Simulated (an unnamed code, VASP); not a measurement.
# Two plane-wave programs on AlNiC4N4

File INCAR:

```
  ALGO = Normal
  EDIFF = 1E-7
  ENCUT = 520
  GGA = PE
  ISIF = 2
  ISMEAR = 0
  ISPIN = 2
  LASPH = True
  LCHARG = True
  LELF = True
  LMAXMIX = 4
  LORBIT = 11
  LREAL = False
  LVHAR = True
  LWAVE = False
  MAGMOM = 0 2 0 0 0 0 0 0 0 0
  NBANDS = 40
  NELM = 150
  PREC = Accurate
  SIGMA = 0.1
```

File KPOINTS:

```
k-points
0
Gamma
  4 4 4
```

The input POSCAR:

```
AlNiC4N4
1.0
    5.8341244700      0.0000000000      0.0000000000
    0.0000000000      5.8341244700      0.0000000000
    0.0000000000      0.0000000000      5.8341244700
Al Ni C N
1 1 4 4
Direct
    0.0000000000      0.0000000000      0.0000000000
    0.5000000000      0.5000000000      0.5000000000
    0.1855517100      0.1855517100      0.1855517100
    0.1855517100      0.8144482900      0.8144482900
    0.8144482900      0.1855517100      0.8144482900
    0.8144482900      0.8144482900      0.1855517100
    0.3013359700      0.3013359700      0.3013359700
    0.3013359700      0.6986640300      0.6986640300
    0.6986640300      0.3013359700      0.6986640300
    0.6986640300      0.6986640300      0.3013359700
```

Input for the unnamed code:

```yaml
crystal:
  lattice:
    - [5.83412447, 0.0, 0.0]
    - [0.0, 5.83412447, 0.0]
    - [0.0, 0.0, 5.83412447]
  atoms:
    - { symbol: Al, position: [0.0, 0.0, 0.0] }
    - { symbol: Ni, position: [0.5, 0.5, 0.5], spin: 2.0 }
    - { symbol: C, position: [0.18555171, 0.18555171, 0.18555171] }
    - { symbol: C, position: [0.18555171, 0.81444829, 0.81444829] }
    - { symbol: C, position: [0.81444829, 0.18555171, 0.81444829] }
    - { symbol: C, position: [0.81444829, 0.81444829, 0.18555171] }
    - { symbol: "N", position: [0.30133597, 0.30133597, 0.30133597] }
    - { symbol: "N", position: [0.30133597, 0.69866403, 0.69866403] }
    - { symbol: "N", position: [0.69866403, 0.30133597, 0.69866403] }
    - { symbol: "N", position: [0.69866403, 0.69866403, 0.30133597] }
basis:
  ecutwfc: 420
kpoints:
  mp_grid: { grid: [4, 4, 4] }
hamiltonian:
  xc: pbe
scf:
  occupations: { method: gaussian, width: 0.1 }
  lower_state_search: "off"
output:
  forces: true
  stress: true
  eigenvalues: true
  populations: true
magnetization:
  spin_polarized: true
```

Alike in both runs: task single point; functional PBE; k mesh 4 × 4 × 4; occupations gaussian, width 0.1 eV; collinear spin.

|  | VASP | unnamed code |
| --- | --- | --- |
| version | VASP 6.6.1 | unnamed code |
| potentials or method | VASP PAW PBE potentials, release 64 (Al, Ni, C, N) | scalar-relativistic, plane waves, PAW |
| plane-wave cutoff (eV) | 520 | 420 |
| valence electrons in the cell | 49 | 57 |

```tsv
	VASP	unnamed code	unnamed code less VASP
gap on the k mesh at the Fermi level (eV)	none	none	-
pressure (GPa)	1.6	1.2	-0.38
rms of the force components (eV/Å)	0.703	0.814	+0.1105
net moment per atom (μB)	0.10	0.10	0.000
size of the moment on the site where the two differ most (μB)	0.99	0.95	-0.040
```

Site moments also hang on the region over which each program counts them. Atom by atom the forces differ by 0.188 eV/Å (rms over components). A gap of «none» marks a metal or a gap that the smearing closes. The functional is the same, so the differences come from potentials, cutoffs and numerics. VASP's potentials hold 49 valence electrons a cell and the unnamed code's 57, so a difference there can come from the potentials and not from the codes.

Noted on VASP's run: the standard files for N, O and F lose accuracy on very short bonds.

Time and hardware:

|  | unnamed code | VASP |
| --- | --- | --- |
| wall time | 20 s | not given |
| run on | 1 thread | 1 core |
| processor | Arm Neoverse V2 | AMD EPYC 9R45 (Zen 5) |
| launch command | `dft run input.yaml --threads 1 --pin off --max-ram 2560MiB --backend cpu --events-out ev --progress --plain --runs-dir out` | `mpirun -np 1 vasp_std > vasp.out` |

Each time is that of a single run on a host shared with other jobs, which can slow it. A time includes anything else that the run computed. The unnamed code was a development build.
